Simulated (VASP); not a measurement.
## Si10H4F: single point with LDA

The system is Si10H4F, a slab with vacuum.

```xyz
30
Lattice="7.6792 0.0000 0.0000 0.0000 7.6792 0.0000 0.0000 0.0000 19.2555" Properties=species:S:1:pos:R:3 pbc="T T T"
H     3.1438    0.0000    1.0000
H     0.6958    0.0000    1.0000
H     6.9834    0.0000    1.0000
H     4.5354    0.0000    1.0000
H     3.1438    3.8396    1.0000
H     0.6958    3.8396    1.0000
H     6.9834    3.8396    1.0000
H     4.5354    3.8396    1.0000
Si    1.9198    0.0000    1.8655
Si    5.7594    0.0000    1.8655
Si    1.9198    3.8396    1.8655
Si    5.7594    3.8396    1.8655
Si    1.8733    1.9132    2.9685
Si    5.6532    1.8788    3.0048
Si    1.9574    5.7446    3.1231
Si    5.7623    5.7647    3.1491
Si   -0.0807    1.8337    4.3696
Si    3.5534    1.7105    4.5778
Si    0.0546    5.6623    4.2697
Si    3.8733    5.6594    4.3389
Si   -0.2510   -0.4665    6.0391
Si    3.8499   -0.6327    6.4426
Si   -0.0786    3.7485    5.6429
Si    4.0695    3.6649    5.4586
Si    1.7828    0.3796    5.5133
Si    5.4479    0.3155    4.9675
Si    2.0837    2.8353    6.3165
Si    5.7708    2.3544    6.6079
F    -0.8658    1.3549    7.2521
F     2.9679    1.7019    6.8989
```

| Quantity | Value |
| --- | --- |
| Program | VASP 6.6.1 |
| Task | single point |
| Functional | LDA |
| Potentials or basis | VASP PAW LDA potentials, release 64 (H, Si, F) |
| Cutoff | 520 eV |
| k mesh | 1 × 1 × 1 |
| Occupations | fermi-dirac, width 0.05 eV |
| Spin | no spin polarisation |
| Dipole correction | no |
| Further INCAR settings | ALGO = Normal; EDIFF = 1e-06; NBANDS = 72; NELMDL = -8 |

| Quantity | Value |
| --- | --- |
| Largest force | 6.538 eV/Å |

Forces on the atoms (eV/Å):
```
H   -0.520 -0.048 -0.080
H    0.441 -0.186  0.009
H   -0.554  0.092 -0.161
H    0.459 -0.211 -0.059
H   -0.632 -0.087 -0.117
H    0.476  0.152 -0.002
H   -0.448 -0.246  0.116
H    0.549  0.127 -0.052
Si   0.106 -0.510 -0.681
Si   0.247 -0.689 -0.745
Si   0.315  0.269 -0.914
Si  -0.543  0.151 -0.188
Si  -0.317  0.141  1.158
Si   0.536  0.022  1.637
Si   0.146  0.085 -0.346
Si   0.303  0.166 -0.492
Si  -0.043 -1.057 -0.062
Si   0.336 -0.763 -1.643
Si  -0.061 -0.161  1.624
Si  -0.202  0.368  1.960
Si   0.194  0.315 -1.843
Si  -0.631 -0.702 -2.216
Si  -0.340 -0.470  0.467
Si  -0.795  1.300  0.041
Si  -0.194 -0.321 -0.435
Si   0.216  1.015  0.849
Si  -2.363  2.987 -3.251
Si  -0.324  1.383 -3.451
F    1.485 -0.877  3.129
F    2.159 -2.244  5.749
```

Levels at points of the mesh, in eV from the Fermi level:
```csv
k point,band 49,band 50,band 51,band 52,band 53,band 54
"(0.00, 0.00, 0.00)",-0.72,-0.43,-0.08,0.08,0.44,0.71
```

Run time: 3.5 min on 1 thread of Intel Xeon 8481C, on a shared host, peak memory 0.74 GiB.

Caveat: the k points lie up to 0.82 Å⁻¹ apart, too coarse for converged energies, forces and pressures; there is no dipole correction, which matters where the two faces differ.
